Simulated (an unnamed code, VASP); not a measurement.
**Two plane-wave programs on TiAl3**

Contents of INCAR:

```
SYSTEM = TiAl3
  PREC = Accurate
  ENCUT = 520
  EDIFF = 1E-6
  ISMEAR = 0
  SIGMA = 0.1
  LREAL = .False.
  LASPH = .True.
  NELM = 80
  ALGO = Normal
  ISIF = 2
  LWAVE = .False.
  LCHARG = .True.
  GGA = PE
  LELF = .True.
  LVHAR = .True.
  NBANDS = 18
```

The input KPOINTS:

```
Automatic mesh
0
Gamma
  6 6 6
  0 0 0
```

Contents of POSCAR:

```
TiAl3
1.0
   -1.9111067700      1.9111067700      4.2806687900
    1.9111067700     -1.9111067700      4.2806687900
    1.9111067700      1.9111067700     -4.2806687900
Ti Al
1 3
Direct
    0.0000000000      0.0000000000      0.0000000000
    0.5000000000      0.5000000000      0.0000000000
    0.7500000000      0.2500000000      0.5000000000
    0.2500000000      0.7500000000      0.5000000000
```

Input for the unnamed code:

```yaml
crystal:
  lattice:
    - [-1.91110677, 1.91110677, 4.28066879]
    - [1.91110677, -1.91110677, 4.28066879]
    - [1.91110677, 1.91110677, -4.28066879]
  atoms:
    - { symbol: Ti, position: [0.0, 0.0, 0.0] }
    - { symbol: Al, position: [0.5, 0.5, 0.0] }
    - { symbol: Al, position: [0.75, 0.25, 0.5] }
    - { symbol: Al, position: [0.25, 0.75, 0.5] }
basis:
  ecutwfc: 420
kpoints:
  mp_grid: { grid: [6, 6, 6] }
hamiltonian:
  xc: pbe
  pseudopotentials: { kind: paw, paw: { folder: soft_1 } }
scf:
  occupations: { method: gaussian, width: 0.1 }
output:
  forces: true
  stress: true
  eigenvalues: true
```

Alike in both runs: task single point; functional PBE; k mesh 6 × 6 × 6; occupations gaussian, width 0.1 eV; no spin polarisation.

```csv
,VASP,unnamed code
version,VASP 6.6.1,unnamed code
potentials or method,"VASP PAW PBE potentials, release 64 (Ti_sv, Al)","scalar-relativistic, plane waves, PAW"
plane-wave cutoff (eV),520,420
valence electrons in the cell,21,21
```

```csv
,VASP,unnamed code,unnamed code less VASP
gap on the k mesh at the Fermi level (eV),none,none,-
pressure (GPa),2.0,2.1,+0.08
"traceless stress, the component that is largest in VASP (GPa)",0.14,0.14,+0.004
```

A gap of «none» marks a metal or a gap that the smearing closes. With one functional, cell and mesh, what is left measures potentials, basis and numerics.

The k mesh is coarse, so the values compare programs but aren't converged.

How long it took:

|  | unnamed code | VASP |
| --- | --- | --- |
| wall time | 2 s | not given |
| run on | 5 threads | 1 core |
| processor | Intel Xeon at 2.3 GHz | Intel Xeon 8259CL |
| launch command | `dft run input.yaml --threads 5 --pin off --max-ram 6144MiB --backend cpu --events-out ev --progress --plain --runs-dir out` | `mpirun -np 1 vasp_std > vasp.out` |

Each time is that of a single run on a shared host, so it is rough. A time includes anything else that the run computed. The unnamed code was a development build.
